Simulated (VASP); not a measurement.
Crystal: Be.

```
Be
1.0
     2.21311    0.03758   -0.01853
    -1.07401    1.96874    0.04037
    -0.11811    0.22884   14.29715
Be
8
Direct
  0.06149 0.90652 0.01015
  0.06850 0.94351 0.49733
  0.07623 0.23298 0.24912
  0.89959 0.94027 0.74403
  0.38507 0.68493 0.36873
  0.35419 0.66061 0.87918
  0.61239 0.28481 0.13302
  0.54254 0.34636 0.61842
```

- Program: VASP 6.6.1
- Task: relaxation of cell and atoms
- Functional: PBEsol
- Potentials or basis: VASP PAW PBE potentials, release 64 (Be)
- Cutoff: 600 eV
- k mesh: 12 × 12 × 2
- Occupations: gaussian, width 0.1 eV
- Spin: no spin polarisation

At the start: pressure 2.8 GPa; volume 7.86 Å³/atom.

Question: How do energy, volume and symmetry change on relaxing?

Answer: Over 23 steps the energy falls by 129.8 meV/atom and the volume is 7.85 Å³/atom (-0.1 %); space group P1 (No. 1, to 0.1 Å) before, P6_3/mmc (No. 194, to 0.1 Å).

Step by step:
| step | energy change (eV) | largest force (eV/Å) | pressure (GPa) | volume (Å³) |
| --- | --- | --- | --- | --- |
| 1 | 0.0000 | 1.2504 | 2.85 | 62.85 |
| 2 | -0.3556 | 0.8544 | -0.96 | 64.10 |
| 3 | -0.4118 | 0.7586 | -2.68 | 64.85 |
| 4 | -0.5598 | 0.5689 | -1.13 | 63.82 |
| 5 | -0.6376 | 0.6341 | 1.26 | 62.60 |
| 6 | -0.7763 | 0.5605 | 0.85 | 62.66 |
| 7 | -0.8537 | 0.6567 | 0.79 | 62.71 |
| 8 | -0.8614 | 0.6270 | 0.71 | 62.70 |
| 9 | -0.9511 | 0.3218 | -0.75 | 63.29 |
| 10 | -0.9530 | 0.3148 | -0.95 | 63.39 |
| 11 | -0.9977 | 0.2005 | 0.13 | 62.76 |
| 12 | -0.9996 | 0.1992 | 0.44 | 62.61 |
| 13 | -1.0150 | 0.1584 | -0.01 | 62.82 |
| 14 | -1.0196 | 0.1769 | -0.39 | 63.01 |
| 15 | -1.0303 | 0.1056 | -0.03 | 62.81 |
| 16 | -1.0310 | 0.1012 | 0.11 | 62.74 |
| 17 | -1.0352 | 0.0729 | 0.03 | 62.77 |
| 18 | -1.0355 | 0.0741 | 0.01 | 62.78 |
| 19 | -1.0373 | 0.0474 | -0.04 | 62.81 |
| 20 | -1.0374 | 0.0447 | -0.05 | 62.82 |
| 21 | -1.0382 | 0.0220 | 0.03 | 62.77 |
| 22 | -1.0382 | 0.0219 | 0.04 | 62.76 |
| 23 | -1.0384 | 0.0126 | -0.02 | 62.80 |

Final structure:
```
CELL_PARAMETERS angstrom
2.24988 0.00010 0.00061
-1.12445 1.94884 0.00068
-0.00888 -0.00604 14.32234
ATOMIC_POSITIONS crystal
Be 0.99857 0.99840 0.00008
Be 0.99982 0.00024 0.49996
Be 0.00043 0.00013 0.25002
Be 0.00076 0.00055 0.74996
Be 0.33437 0.66742 0.37495
Be 0.33373 0.66664 0.87505
Be 0.66559 0.33261 0.12502
Be 0.66672 0.33401 0.62497
```

Caveat: the PAW data sets were made with another functional, which shifts forces and pressure a little.

Cost: the PBEsol cell relaxation behind this (8 atoms in its input) took 43 min (wall time) on one MPI rank of Intel Xeon 8259CL. Command: `mpirun -np 1 vasp_std > vasp.out`. The host was shared, so the time is rough.
